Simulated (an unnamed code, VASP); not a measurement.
# Two plane-wave programs on Mg2CdO3

```
Mg Cd O
1.0
     2.72564   -4.71791    0.00359
     2.72564    4.71791    0.00359
    -1.82806    0.00000    5.15004
Mg Cd O
4 2 6
Direct
  0.00000 0.00000 0.50000
  0.33483 0.66517 0.50000
  0.66517 0.33483 0.50000
  0.50000 0.50000 0.00000
  0.83249 0.16751 0.00000
  0.16751 0.83249 0.00000
  0.40847 0.09283 0.72544
  0.90717 0.59153 0.27456
  0.09283 0.40847 0.72544
  0.59153 0.90717 0.27456
  0.72423 0.72423 0.73843
  0.27577 0.27577 0.26157
```

Alike in both runs: functional PBE; k mesh 3 × 3 × 2; occupations gaussian, width 0.15 eV; no spin polarisation.

The unnamed code relaxed the structure, and its values are those at the end. VASP's run is a single point on that final structure, the one shown.

```csv
,VASP,unnamed code
version,VASP 6.6.1,unnamed code
potentials or method,"VASP PAW PBE potentials, release 64 (Mg_sv, Cd_sv_GW, O)","scalar-relativistic, plane waves, PAW"
plane-wave cutoff (eV),840,420
valence electrons in the cell,116,116
```

VASP gave:

```
gap on the k mesh at the Fermi level (eV) : 1.91
least direct gap on the mesh (eV)         : 2.29
pressure (GPa)                            : -0.5
rms of the force components (eV/Å)        : 0.008
```

Question: Estimate the unnamed code's values.

Answer: gap on the k mesh at the Fermi level (eV): 1.91; least direct gap on the mesh (eV): 2.29; pressure (GPa): -0.4; rms of the force components (eV/Å): 0.006.

With one functional, cell and mesh, what is left measures potentials, basis and numerics.

The k mesh is coarse, so the values compare programs but aren't converged.

Time and hardware:

|  | unnamed code | VASP |
| --- | --- | --- |
| wall time | 33 s | not given |
| run on | 1 thread | 1 core |
| processor | Arm Neoverse V2 | Intel Xeon Platinum 8375C (Ice Lake) |
| launch command | `dft run input.yaml --threads 1 --pin off --max-ram 2560MiB --backend cpu --events-out ev --progress --plain --runs-dir out` | `mpirun -np 1 vasp_std > vasp.out` |

Each time is that of a single run on a shared host, so it is rough. The unnamed code's time covers its whole relaxation, of 7 steps. The unnamed code was a development build.
